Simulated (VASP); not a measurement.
# Mg16O17 (a cell with a defect) in VASP: settings compared, part 2 of 2

VASP 6.6.1. Earlier steps stand in the parts before.

### Step 4. Single point, PBEsol

INCAR

```
  PREC = Accurate
  ENCUT = 520
  EDIFF = 1E-6
  ISMEAR = -1
  SIGMA = 0.01
  LREAL = Auto
  LASPH = T
  NELM = 120
  ALGO = Normal
  ISIF = 2
  LWAVE = F
  LCHARG = F
  GGA = PS
  NBANDS = 89
  NELECT = 136.0
  GGA_COMPAT = F
```

KPOINTS

```
Automatic mesh
0
Gamma
  1 1 1
  0.25 0.25 0.25
```

POSCAR

```
Mg16O17
1.0
   -4.2543812300      4.2543812300      4.2543812300
    4.2543812300     -4.2543812300      4.2543812300
    4.2543812300      4.2543812300     -4.2543812300
Mg O
16 17
Direct
    0.0029046800      0.0027539900      0.0035270200
    0.0026347900      0.2569473200      0.7509036400
    0.0047533400      0.4977605800      0.4985290700
    0.0026365000      0.7501250300      0.2577016500
    0.2571074200      0.0025246100      0.7508928900
    0.2434303300      0.2432958500      0.4964464200
    0.2434589200      0.4956782700      0.2440845400
    0.2570661200      0.7501043200      0.0032577700
    0.4978709200      0.0045440800      0.4984968700
    0.4958123900      0.2432695300      0.2440367200
    0.4978777300      0.4977617700      0.0053383100
    0.4976690400      0.7502084800      0.7509592500
    0.7502752200      0.0025322100      0.2577509400
    0.7502840600      0.2569994800      0.0033002500
    0.7501939500      0.4974365600      0.7508073600
    0.7502986700      0.7500904500      0.4982482300
    0.0068016400      0.0066727000      0.5130487800
   -0.0118615400      0.2445236200      0.2452909900
    0.0067909300      0.5122756900      0.0074242600
    0.0662056100      0.7501484300      0.7508800600
    0.2446501700     -0.0120331900      0.2452792600
    0.2446553800      0.2445244900     -0.0112485800
    0.2558741200      0.4936214800      0.7509025200
    0.2558773500      0.7501296900      0.4943735300
    0.5123991200      0.0066719700      0.0074347000
    0.4937251000      0.2557597600      0.7509059300
    0.4343280800      0.4341302900      0.4349311700
    0.4937364300      0.7501255500      0.2565232000
    0.7502432100      0.0660992700      0.7509184500
    0.7502788100      0.2557369000      0.4943659600
    0.7502771800      0.4936018200      0.2565079000
    0.7502550600      0.7501599100      0.0668661400
    0.7502479100      0.7501271300      0.7508869800
```

Potentials or basis: VASP PAW PBE potentials, release 64 (Mg, O).

Run with:

```sh
$ cat potpaw_PBE.64/Mg/POTCAR potpaw_PBE.64/O/POTCAR > POTCAR
$ mpirun -np 1 vasp_std > vasp.out
```

OUTCAR:

```text
PREC = Accurate
   ENCUT = 520
   EDIFF = 1E-6
   ISMEAR = -1
   LREAL = Auto
   LASPH = T
   NELM = 120
   ISIF = 2
   GGA = PS
   NELECT = 136.0

 ion  position               nearest neighbor table
   1  0.003  0.003  0.004-  33 1.86  21 2.12  22 2.12  18 2.12  20 2.45  32 2.45  29 2.45  10 2.97
                             6 2.97   7 2.97  12 3.04  16 3.04  15 3.04   4 3.05   8 3.05   2 3.05
   2  0.003  0.257  0.751-  29 1.92  23 2.09  22 2.10  17 2.10  30 2.16  19 2.16  15 2.97  13 2.97
                             8 2.97   7 2.97   3 2.97  11 2.98   6 2.98  14 3.04   9 3.04   1 3.05
   3  0.005  0.498  0.499-  20 1.92  18 2.09  30 2.10  31 2.10  23 2.16  24 2.16  12 2.97   6 2.97
                             7 2.97   2 2.97   4 2.97  13 2.98  14 2.98   8 3.04   5 3.04  16 3.05
   4  0.003  0.750  0.258-  32 1.92  24 2.09  21 2.10  19 2.10  31 2.16  17 2.16  16 2.97  14 2.97
                             6 2.97   5 2.97   3 2.97   9 2.98   7 2.98  11 3.04  13 3.04   1 3.05
   5  0.257  0.003  0.751-  20 1.92  26 2.09  17 2.10  22 2.10  24 2.16  25 2.16  12 2.97  10 2.97
                             9 2.97  14 2.97   4 2.97   6 2.98  11 2.98   3 3.04   8 3.04  16 3.05
   6  0.243  0.243  0.496-  27 1.92  17 2.09  26 2.10  23 2.10  18 2.16  21 2.16   1 2.97   3 2.97
                            13 2.97   4 2.97   9 2.97   5 2.98   2 2.98   7 3.04  10 3.04  15 3.05
   7  0.243  0.496  0.244-  27 1.92  19 2.09  28 2.10  24 2.10  18 2.16  22 2.16   1 2.97   3 2.97
                            11 2.97  14 2.97   2 2.97   8 2.98   4 2.98   6 3.04  10 3.04  16 3.05
   8  0.257  0.750  0.003-  20 1.92  28 2.09  19 2.10  21 2.10  23 2.16  25 2.16  12 2.97  11 2.97
                             2 2.97  10 2.97  13 2.97   9 2.98   7 2.98   3 3.04   5 3.04   1 3.05
   9  0.498  0.005  0.498-  29 1.92  21 2.09  28 2.10  24 2.10  30 2.16  26 2.16  15 2.97  13 2.97
[... 16 lines left out ...]
  18  0.988  0.245  0.245-   3 2.09  13 2.10  14 2.10   1 2.12   6 2.16   7 2.16
  19  0.007  0.512  0.007-   7 2.09   8 2.10   4 2.10  15 2.12  14 2.16   2 2.16
  20  0.066  0.750  0.751-   5 1.92   3 1.92   8 1.92  16 2.45   1 2.45  15 2.45
  21  0.245  0.988  0.245-   9 2.09   4 2.10   8 2.10   1 2.12  10 2.16   6 2.16
  22  0.245  0.245  0.989-  11 2.09   2 2.10   5 2.10   1 2.12   7 2.16  10 2.16
[... 8 lines left out ...]
  31  0.750  0.494  0.257-  14 2.09  10 2.10   3 2.10  16 2.12   4 2.16  11 2.16
  32  0.750  0.750  0.067-  13 1.92  11 1.92   4 1.92  12 2.45   1 2.45  15 2.45
  33  0.750  0.750  0.751-  12 1.86   1 1.86  16 1.86  15 1.86

  LATTYP: Found a body centered cubic cell.
 ALAT       =     8.5087624600

  Lattice vectors:

 A1 = (  -4.2543812300,   4.2543812300,   4.2543812300)
 A2 = (   4.2543812300,  -4.2543812300,   4.2543812300)
 A3 = (   4.2543812300,   4.2543812300,  -4.2543812300)

Analysis of symmetry for initial positions (statically):
=====================================================================
 Subroutine PRICEL returns:
 Original cell was already a primitive cell.

 Routine SETGRP: Setting up the symmetry group for a
 body centered cubic supercell.

 Subroutine GETGRP returns: Found  1 space group operations
 (whereof  1 operations were pure point group operations)
 out of a pool of 48 trial point group operations.

The static configuration has the point symmetry C_1 .

Analysis of symmetry for dynamics (positions and initial velocities):
=====================================================================
 Subroutine PRICEL returns:
 Original cell was already a primitive cell.

 Routine SETGRP: Setting up the symmetry group for a
 body centered cubic supercell.

[... 125 lines left out ...]
   number of dos      NEDOS =    301   number of ions     NIONS =     33
   total plane-waves  NPLWV = 175616
   dimension x,y,z NGX =    56 NGY =   56 NGZ =   56
   dimension x,y,z NGXF=   112 NGYF=  112 NGZF=  112
   ions per type =              16  17
   NGX,Y,Z   is equivalent  to a cutoff of  12.63, 12.63, 12.63 a.u.
   NGXF,Y,Z  is equivalent  to a cutoff of  25.27, 25.27, 25.27 a.u.
 SYSTEM =  unknown system
   PREC   = accura    normal or accurate (medium, high low for compatibility)
   ISTART =      0    job   : 0-new  1-cont  2-samecut
   ICHARG =      2    charge: 1-file 2-atom 10-const
   ISPIN  =      1    spin polarized calculation?
   LNONCOLLINEAR =      F non collinear calculations
   LSORBIT =      F    spin-orbit coupling
   LASPH  =      T    aspherical Exc in radial PAW
   ENCUT  =  520.0 eV  38.22 Ry    6.18 a.u.  13.70 13.70 13.70*2*pi/ulx,y,z
   NELM   =    120;   NELMIN=  2; NELMDL= -5     # of ELM steps
   EDIFF  = 0.1E-05   stopping-criterion for ELM
   LREAL  =      T    real-space projection
   EDIFFG = 0.1E-04   stopping-criterion for IOM
   NSW    =      0    number of steps for IOM
   IBRION =     -1    ionic relax: 0-MD 1-quasi-New 2-CG
   NFREE  =      0    steps in history (QN), initial steepest desc. (CG)
   ISIF   =      2    stress and relaxation
   ISYM   =      2    0-nonsym 1-usesym 2-fastsym
   POTIM  = 0.5000    time-step for ionic-motion
   TEBEG  =    0.0;   TEEND  =   0.0 temperature during run
   PSTRESS=    0.0 pullay stress
   NELECT =     136.0000    total number of electrons
   NUPDOWN=      -1.0000    fix difference up-down
   EMIN   =  10.00;   EMAX   =-10.00  energy-range for DOS
   EFERMI =   0.00;   METHOD = LEGACY
   ISMEAR =    -1;   SIGMA  =   0.01  broadening in eV -4-tet -1-fermi 0-gaus
   EFERMI_NEDOS =   21; number of points for ismear=-14 and -15
   IALGO  =     38    algorithm
   IMIX   =      4    mixing-type and parameters
     AMIX     =   0.40;   BMIX     =  1.00
     AMIX_MAG =   1.60;   BMIX_MAG =  1.00
  volume/ion in A,a.u.               =       9.33        62.99
  Fermi-wavevector in a.u.,A,eV,Ry     =   1.246612  2.355756 21.144027  1.554042
  Thomas-Fermi vector in A             =   2.380782
   LORBIT       =      0    0 simple, 1 ext, 2 COOP (PROOUT), +10 PAW based schemes
   GGA     = PS    functional components
   LHFCALC =     F    Hartree Fock is set to
   AEXX    =    0.0000 exact exchange contribution
   IVDW    =     0    specifies the selected vdW correction
   LEPSILON=     F    determine dielectric tensor
   LRPA    =     F    only Hartree local field effects (RPA)
 non-spin polarized calculation
  energy-cutoff  :      520.00
  volume of cell :      308.01
 maximum number of plane-waves:      8280
 NGX is ok and might be reduce to    54

 number of electron     136.0000000 magnetization

 Free energy of the ion-electron system (eV)
  ---------------------------------------------------
  ext. energy  EPLUGINS =         0.00000000
  ---------------------------------------------------
  free energy    TOTEN  =      -191.03721814 eV

  energy without entropy =     -191.03721814  energy(sigma->0) =     -191.03721814

 E-fermi :   5.0816     XC(G=0): -11.3683

 val. band max:        4.7636263944   @ k =   0.2500   0.2500   0.2500
 cond. band min:       9.7045791686   @ k =   0.2500   0.2500   0.2500
 fundamental gap:      4.9409527742
 Fermi energy:         5.0815681456

 k-point     1 :       0.2500    0.2500    0.2500
  band No.  band energies     occupation
      1     -13.7975      2.00000
      2     -13.7973      2.00000
      3     -13.7972      2.00000
      4     -13.4746      2.00000
      5     -13.0225      2.00000
      6     -13.0225      2.00000
[... 72 lines left out ...]
     79      12.4059      0.00000
     80      12.4060      0.00000
 [bands above 80 left out]

------------------------ aborting loop because EDIFF is reached ----------------------------------------

  FORCE on cell =-STRESS in cart. coord.  units (eV):
  Direction    XX          YY          ZZ          XY          YZ          ZX
  --------------------------------------------------------------------------------------
  -------------------------------------------------------------------------------------
  Total       28.8955431     28.8656568     28.8718053     -0.0001729      0.0029717      0.0021913
  in kB      150.3045891    150.1491310    150.1811135     -0.0008993      0.0154577      0.0113983
  external PRESSURE =     150.2116112 kB  Pullay stress =       0.0000000 kB

 VOLUME and BASIS-vectors are now :
 -----------------------------------------------------------------------------
  energy-cutoff  :      520.00
  volume of cell :      308.01
      direct lattice vectors                 reciprocal lattice vectors
    -4.254381230  4.254381230  4.254381230     0.000000000  0.117525904  0.117525904
     4.254381230 -4.254381230  4.254381230     0.117525904  0.000000000  0.117525904
     4.254381230  4.254381230 -4.254381230     0.117525904  0.117525904  0.000000000

 POSITION                                       TOTAL-FORCE (eV/Angst)
 -----------------------------------------------------------------------------------
      0.01436      0.01565      0.00907        -0.014206     -0.014377     -0.013810
      4.27657      2.11269     -2.09027        -0.002102      0.001975     -0.011434
      4.21837      0.02349      0.01695         0.012448     -0.002848     -0.002391
      4.27646     -2.08374      2.10617        -0.001257     -0.010082      0.001422
      2.11149      4.27768     -2.09001         0.002651     -0.002535     -0.012128
      2.11150      2.11264     -0.04135         0.002095      0.001541      0.012329
[... 25 lines left out ...]
      0.28407      0.28488      6.09886         0.009864      0.010270     -0.011179
      3.19405      3.19507      3.18861        -0.003820     -0.004217      0.002303
 -----------------------------------------------------------------------------------
    total drift:                               -0.006949     -0.002640      0.004764

  FREE ENERGIE OF THE ION-ELECTRON SYSTEM (eV)
  ---------------------------------------------------
  free  energy   TOTEN  =      -191.0372181445 eV

  energy  without entropy=     -191.0372181445  energy(sigma->0) =     -191.03721814
```

It took 1.8 min on 1 thread of Intel Xeon 8481C, shared host; peak memory 0.4 GiB.

What came out:

| Property | Result |
| --- | --- |
| Free energy | -191.0372 eV |
| Largest force | 0.030 eV/Å |

Forces in eV/Å, atoms in the order of the input:
```
Mg  -0.014 -0.014 -0.014
Mg  -0.002  0.002 -0.011
Mg   0.012 -0.003 -0.002
Mg  -0.001 -0.010  0.001
Mg   0.003 -0.003 -0.012
Mg   0.002  0.002  0.012
Mg   0.002  0.011  0.003
Mg   0.002 -0.012 -0.001
Mg  -0.002  0.012 -0.002
Mg   0.012  0.002  0.003
Mg  -0.001 -0.002  0.010
Mg  -0.014  0.013  0.014
Mg  -0.011 -0.002  0.001
Mg  -0.012  0.002 -0.002
Mg   0.014 -0.013  0.014
Mg   0.015  0.014 -0.014
O   -0.004 -0.004  0.027
O    0.028  0.007  0.007
O   -0.007  0.029 -0.005
O   -0.013  0.012  0.011
O    0.006  0.029  0.007
O    0.008  0.007  0.027
O    0.006 -0.006 -0.027
O    0.006 -0.028 -0.007
O    0.028 -0.005 -0.004
O   -0.008  0.007 -0.027
O   -0.011 -0.013 -0.011
O   -0.004 -0.028  0.003
O    0.010 -0.012  0.011
O   -0.028  0.006 -0.008
O   -0.028 -0.004  0.004
O    0.010  0.010 -0.011
O   -0.004 -0.004  0.002
```

Caveat: the k points lie up to 1.04 Å⁻¹ apart, too coarse for converged energies, forces and pressures; the cell carries a net charge on a neutralising background, which shifts energy and pressure; the cell is charged against a uniform background, so pressure and absolute levels hang on convention; the PAW data sets were made with another functional, which shifts forces and pressure a little.
